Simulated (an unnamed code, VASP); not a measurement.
One calculation of ZrSnHg3, two programs

INCAR

```
ALGO     = Normal         # electronic algorithm
EDIFF    = 1E-7           # SCF threshold, eV
EDIFFG   = -0.04          # ionic threshold
ENCUT    = 500            # plane-wave cutoff, eV
GGA      = PE             # functional
GGA_COMPAT= False        
IBRION   = 2              # ionic algorithm
ISIF     = 3              # what is computed and relaxed
ISMEAR   = 0              # smearing method
LASPH    = True           # aspherical terms in the spheres
LCHARG   = False          # write CHGCAR
LREAL    = False          # projectors in reciprocal space
LWAVE    = False          # write WAVECAR
NELM     = 120            # most SCF steps
NELMIN   = 4            
NSW      = 90             # ionic steps
PREC     = Accurate       # precision mode
SIGMA    = 0.1            # smearing width, eV
```

Contents of KPOINTS:

```
k-points
0
Gamma
  4 4 4
```

The input POSCAR:

```
ZrSnHg3
1.0
    4.8839372500      0.0000000000      0.0000000000
    0.0000000000      4.8839372500      0.0000000000
    0.0000000000      0.0000000000      4.8839372500
Zr Sn Hg
1 1 3
Direct
    0.0000000000      0.0000000000      0.0000000000
    0.5000000000      0.5000000000      0.5000000000
    0.5000000000      0.0000000000      0.5000000000
    0.0000000000      0.5000000000      0.5000000000
    0.5000000000      0.5000000000      0.0000000000
```

Input for the unnamed code:

```yaml
crystal:
  lattice:
    - [4.88393725, 0.0, 0.0]
    - [0.0, 4.88393725, 0.0]
    - [0.0, 0.0, 4.88393725]
  atoms:
    - { symbol: Zr, position: [0.0, 0.0, 0.0] }
    - { symbol: Sn, position: [0.5, 0.5, 0.5] }
    - { symbol: Hg, position: [0.5, 0.0, 0.5] }
    - { symbol: Hg, position: [0.0, 0.5, 0.5] }
    - { symbol: Hg, position: [0.5, 0.5, 0.0] }
basis:
  ecutwfc: 420
kpoints:
  mp_grid: { grid: [4, 4, 4] }
hamiltonian:
  xc: pbe
scf:
  occupations: { method: gaussian, width: 0.1 }
  lower_state_search: "off"
output:
  forces: true
  stress: true
  eigenvalues: true
relax:
  adjacent_minimum: "off"
  f_tol: 0.04
  max_steps: 70
  cell: { stress_tol: 0.4 }
```

Change from the starting cell: species swapped into the Lu3TlC type (Pm-3m, No. 221).

Alike in both runs: task relaxation of cell and atoms; functional PBE; k mesh 4 × 4 × 4; occupations gaussian, width 0.1 eV; no spin polarisation.

```csv
,VASP,unnamed code
version,VASP 6.6.1,unnamed code
potentials or method,"VASP PAW PBE potentials, release 64 (Zr_sv, Sn_d, Hg), cutoff 500 eV","scalar-relativistic, plane waves, PAW"
valence electrons in the cell,62,86
```

|  | VASP | unnamed code | unnamed code less VASP |
| --- | --- | --- | --- |
| gap on the k mesh at the Fermi level, each at its own relaxed structure (eV) | none | none | - |
| relaxed volume (Å³/atom) | 30.69 | 30.52 | -0.168 |
| relaxed cell length with the largest relative difference (Å) | 5.354 | 5.344 | -0.0098 |

A gap of «none» marks a metal or a gap that the smearing closes. VASP's potentials hold 62 valence electrons a cell and the unnamed code's 86, so a difference there can come from the potentials and not from the codes.

Neither program's run includes spin-orbit coupling. Noted on VASP's run: the volume moved by over 15 %.

How long it took:

- unnamed code: 23 s of wall time on 1 thread of an Arm Neoverse V2, started by `dft run input.yaml --threads 1 --pin off --max-ram 2048MiB --backend cpu --events-out ev --progress --plain --runs-dir out`.

Each run was timed once on a shared host, so it is rough. The unnamed code's time covers its whole relaxation, of 6 steps. The unnamed code was a development build.
